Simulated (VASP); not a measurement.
# MnAs (P6_3/mmc) in VASP: single point with LDA

Aim: the single point of MnAs with LDA.

All numbers are computed with VASP 6.6.1; they aren't measurements. Logs are shortened: lines on timing, memory, paths and dates and some standing lists are left out, and cuts for length are marked.

## (1) The cell of the first run

It takes space group P6_3/mmc (No. 194, hexagonal). Conventional cell: a = 3.501 Å, b = 3.501 Å, c = 5.250 Å, α = 90.00°, β = 90.00°, γ = 120.00°. Mn (site symmetry -3m) has 6 As at 2.41 Å and 2 Mn at 2.62 Å within 3.2 Å. Within 3.6 Å of As (site symmetry -6m2) lie 6 Mn at 2.41 Å and 12 As at 3.31 to 3.50 Å.

## (2) Single point, LDA

Contents of INCAR:

```
SYSTEM = MnAs
PREC = Accurate ; ENCUT = 500
EDIFF = 1E-6 ; ISMEAR = 0
SIGMA = 0.05 ; LREAL = .False.
LASPH = .True. ; NELM = 120
ALGO = Normal ; ISIF = 2
LWAVE = .False. ; LCHARG = .False.
NBANDS = 26 ; GGA_COMPAT = .False.
```

Contents of KPOINTS:

```
Automatic mesh
0
Gamma
  14 14 8
  0 0 0
```

Contents of POSCAR:

```
MnAs
1.0
    3.5013062260      0.0000000000      0.0000000000
   -1.7506531130      3.0322201381      0.0000000000
    0.0000000000      0.0000000000      5.2498967672
Mn As
2 2
Direct
    0.0000000000      0.0000000000      0.0000000000
    0.0000000000      0.0000000000      0.5000000000
    0.3333333333      0.6666666667      0.2500000000
    0.6666666667      0.3333333333      0.7500000000
```

Potentials or basis: VASP PAW LDA potentials, release 64 (Mn_pv, As).

Command:

```sh
cat potpaw_LDA.64/Mn_pv/POTCAR potpaw_LDA.64/As/POTCAR > POTCAR
mpirun -np 1 vasp_std > vasp.out
```

OUTCAR:

```text
SYSTEM = MnAs
   PREC = Accurate
   ENCUT = 500
   EDIFF = 1E-6
   ISMEAR = 0
   LREAL = .False.
   LASPH = .True.
   NELM = 120
   ISIF = 2

 ion  position               nearest neighbor table
   1  0.000  0.000  0.000-   3 2.41   4 2.41   3 2.41   4 2.41   4 2.41   3 2.41   2 2.62   2 2.62

   2  0.000  0.000  0.500-   3 2.41   4 2.41   3 2.41   4 2.41   4 2.41   3 2.41   1 2.62   1 2.62

   3  0.333  0.667  0.250-   1 2.41   2 2.41   1 2.41   2 2.41   1 2.41   2 2.41
   4  0.667  0.333  0.750-   1 2.41   2 2.41   1 2.41   2 2.41   1 2.41   2 2.41

  LATTYP: Found a hexagonal cell.
 ALAT       =     3.5013062260
 C/A-ratio  =     1.4994109136

  Lattice vectors:

 A1 = (   3.5013062260,   0.0000000000,   0.0000000000)
 A2 = (  -1.7506531130,   3.0322201381,   0.0000000000)
 A3 = (   0.0000000000,   0.0000000000,   5.2498967672)

Analysis of symmetry for initial positions (statically):
=====================================================================
 Subroutine PRICEL returns:
 Original cell was already a primitive cell.

 Routine SETGRP: Setting up the symmetry group for a
 hexagonal supercell.

 Subroutine GETGRP returns: Found 24 space group operations
 (whereof 12 operations were pure point group operations)
 out of a pool of 24 trial point group operations.

The static configuration has the point symmetry D_3d.
 The point group associated with its full space group is D_6h.

Analysis of symmetry for dynamics (positions and initial velocities):
=====================================================================
 Subroutine PRICEL returns:
 Original cell was already a primitive cell.

 Routine SETGRP: Setting up the symmetry group for a
 hexagonal supercell.

 Subroutine GETGRP returns: Found 24 space group operations
 (whereof 12 operations were pure point group operations)
 out of a pool of 24 trial point group operations.

The dynamic configuration has the point symmetry D_3d.
 The point group associated with its full space group is D_6h.

 Subroutine INISYM returns: Found 24 space group operations
 (whereof 12 operations are pure point group operations),
 and found     1 'primitive' translations

----------------------------------------------------------------------------------------

                                     Primitive cell

  volume of cell :      55.7367

[... 91 lines left out ...]
   NELM   =    120;   NELMIN=  2; NELMDL= -5     # of ELM steps
   EDIFF  = 0.1E-05   stopping-criterion for ELM
   LREAL  =      F    real-space projection
   EDIFFG = 0.1E-04   stopping-criterion for IOM
   NSW    =      0    number of steps for IOM
   IBRION =     -1    ionic relax: 0-MD 1-quasi-New 2-CG
   NFREE  =      0    steps in history (QN), initial steepest desc. (CG)
   ISIF   =      2    stress and relaxation
   ISYM   =      2    0-nonsym 1-usesym 2-fastsym
   POTIM  = 0.5000    time-step for ionic-motion
   TEBEG  =    0.0;   TEEND  =   0.0 temperature during run
   PSTRESS=    0.0 pullay stress
   NELECT =      36.0000    total number of electrons
   NUPDOWN=      -1.0000    fix difference up-down
   EMIN   =  10.00;   EMAX   =-10.00  energy-range for DOS
   EFERMI =   0.00;   METHOD = LEGACY
   ISMEAR =     0;   SIGMA  =   0.05  broadening in eV -4-tet -1-fermi 0-gaus
   EFERMI_NEDOS =   21; number of points for ismear=-14 and -15
   IALGO  =     38    algorithm
   IMIX   =      4    mixing-type and parameters
     AMIX     =   0.40;   BMIX     =  1.00
     AMIX_MAG =   1.60;   BMIX_MAG =  1.00
  volume/ion in A,a.u.               =      13.93        94.03
  Fermi-wavevector in a.u.,A,eV,Ry     =   1.415126  2.674201 27.246780  2.002582
  Thomas-Fermi vector in A             =   2.536597
   LORBIT       =      0    0 simple, 1 ext, 2 COOP (PROOUT), +10 PAW based schemes
   GGA     = CA    functional components
   LHFCALC =     F    Hartree Fock is set to
   AEXX    =    0.0000 exact exchange contribution
   IVDW    =     0    specifies the selected vdW correction
   LEPSILON=     F    determine dielectric tensor
   LRPA    =     F    only Hartree local field effects (RPA)
 non-spin polarized calculation
 Gauss-broadening in eV      SIGMA  =   0.05
  energy-cutoff  :      500.00
  volume of cell :       55.74
 maximum number of plane-waves:      1435
 NGX is ok and might be reduce to    28

 number of electron      35.9999969 magnetization

 Free energy of the ion-electron system (eV)
  ---------------------------------------------------
  ext. energy  EPLUGINS =         0.00000000
  ---------------------------------------------------
  free energy    TOTEN  =       -31.41486433 eV

  energy without entropy =      -31.40270147  energy(sigma->0) =      -31.40878290

 E-fermi :   8.5129     XC(G=0): -12.4052

 val. band max:        8.5103361555   @ k =   0.2857   0.0714   0.1250
 cond. band min:       8.5129942193   @ k =   0.2143   0.1429   0.1250
 fundamental gap:      0.0026580638
 Fermi energy:         8.5128782432

 k-point     1 :       0.0000    0.0000    0.0000
  band No.  band energies     occupation
      1     -39.0633      2.00000
      2     -38.8086      2.00000
      3     -38.7337      2.00000
      4     -38.7337      2.00000
      5     -38.7058      2.00000
      6     -38.7058      2.00000
[... 685 lines left out ...]
     25      13.6921      0.00000
     26      18.3384      0.00000

 [... further k-points ...]

------------------------ aborting loop because EDIFF is reached ----------------------------------------

  FORCE on cell =-STRESS in cart. coord.  units (eV):
  Direction    XX          YY          ZZ          XY          YZ          ZX
  --------------------------------------------------------------------------------------
  -------------------------------------------------------------------------------------
  Total       -2.5278006     -2.5278006     -2.8457233      0.0000000     -0.0000000      0.0000000
  in kB      -72.6627454    -72.6627454    -81.8015743      0.0000000     -0.0000000      0.0000000
  external PRESSURE =     -75.7090217 kB  Pullay stress =       0.0000000 kB

 VOLUME and BASIS-vectors are now :
 -----------------------------------------------------------------------------
  energy-cutoff  :      500.00
  volume of cell :       55.74
      direct lattice vectors                 reciprocal lattice vectors
     3.501306226  0.000000000  0.000000000     0.285607695  0.164895679  0.000000000
    -1.750653113  3.032220138  0.000000000     0.000000000  0.329791359  0.000000000
     0.000000000  0.000000000  5.249896767     0.000000000  0.000000000  0.190479936

 POSITION                                       TOTAL-FORCE (eV/Angst)
 -----------------------------------------------------------------------------------
      0.00000      0.00000      0.00000         0.000000      0.000000     -0.000000
      0.00000      0.00000      2.62495         0.000000      0.000000     -0.000000
     -0.00000      2.02148      1.31247        -0.000000      0.000000      0.000000
      1.75065      1.01074      3.93742         0.000000     -0.000000     -0.000000
 -----------------------------------------------------------------------------------
    total drift:                               -0.000000      0.000000     -0.000000

  FREE ENERGIE OF THE ION-ELECTRON SYSTEM (eV)
  ---------------------------------------------------
  free  energy   TOTEN  =       -31.4148643341 eV

  energy  without entropy=      -31.4027014697  energy(sigma->0) =      -31.40878290
```

stdout:

```text
POSCAR found type information on POSCAR MnAs
 POSCAR found :  2 types and       4 ions
 scaLAPACK will be used
 LDA part: xc-table for (Slater(with rela. corr.)+CA(PZ))
 , standard interpolation
 POSCAR, INCAR and KPOINTS ok, starting setup
 FFT: planning ... GRIDC
 FFT: planning ... GRID_SOFT
 FFT: planning ... GRID
 WAVECAR not read
 entering main loop
```

Run time: 2.2 min. Hardware: 1 thread of Intel Xeon (Emerald Rapids), shared host; peak memory 0.25 GiB.

Results:

```yaml
Free_energy: -31.4149 eV
Pressure: -7.6 GPa
Band_gap_on_the_k_mesh: zero (bands 18 and 19 overlap by 0.45 eV)
```

Caveat: the cell stands under tension; the run has no spin polarisation. Spin polarisation is off, so any magnetic state and its effect on volume and gap are missing.
